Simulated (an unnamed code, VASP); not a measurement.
**As in VASP and in the unnamed code**

```
CELL_PARAMETERS angstrom
1.82669 -3.16800 -0.04289
-5.37769 -3.10706 -0.01059
0.05298 -0.13323 -12.42081
ATOMIC_POSITIONS crystal
As 0.99935 0.00156 0.20640
As 0.50112 0.50134 0.20699
As 0.99991 0.99903 0.79312
As 0.49950 0.49810 0.79349
As 0.49062 0.83574 0.31837
As 0.99258 0.33476 0.31866
As 0.00818 0.66462 0.68179
As 0.50873 0.16485 0.68117
```

Change from the starting cell: cell x2, atoms moved at random (sigma 0.05 Å) and cell strained at random (1.5 %), then relaxed without symmetry.

Alike in both runs: functional PBE; k mesh 4 × 2 × 1; occupations gaussian, width 0.1 eV; no spin polarisation.

The unnamed code relaxed the structure, and its values are those at the end. VASP's run is a single point on that final structure, the one shown.

|  | VASP | unnamed code |
| --- | --- | --- |
| version | VASP 6.6.1 | unnamed code |
| potentials or method | VASP PAW PBE potentials, release 64 (As_d) | scalar-relativistic, plane waves, PAW |
| plane-wave cutoff (eV) | 510 | 420 |
| valence electrons in the cell | 120 | 120 |

|  | VASP | unnamed code | unnamed code less VASP |
| --- | --- | --- | --- |
| gap on the k mesh at the Fermi level (eV) | 1.49 | 1.49 | -0.002 |
| least direct gap on the mesh (eV) | 1.61 | 1.62 | +0.007 |
| pressure (GPa) | 0.0 | -0.1 | -0.08 |
| rms of the force components (eV/Å) | 0.011 | 0.010 | -0.0011 |

With one functional, cell and mesh, what is left measures potentials, basis and numerics.

The k mesh is coarse, so the values compare programs but aren't converged.

Cost of the runs:

- unnamed code: 45 s of wall time on 1 thread of an Arm Neoverse V1, started by `dft run input.yaml --threads 1 --pin off --max-ram 2560MiB --backend cpu --events-out ev --progress --plain --runs-dir out`.

Each run was timed once on a host shared with other jobs, which can slow it. The unnamed code's time covers its whole relaxation, of 4 steps. The unnamed code was a development build.
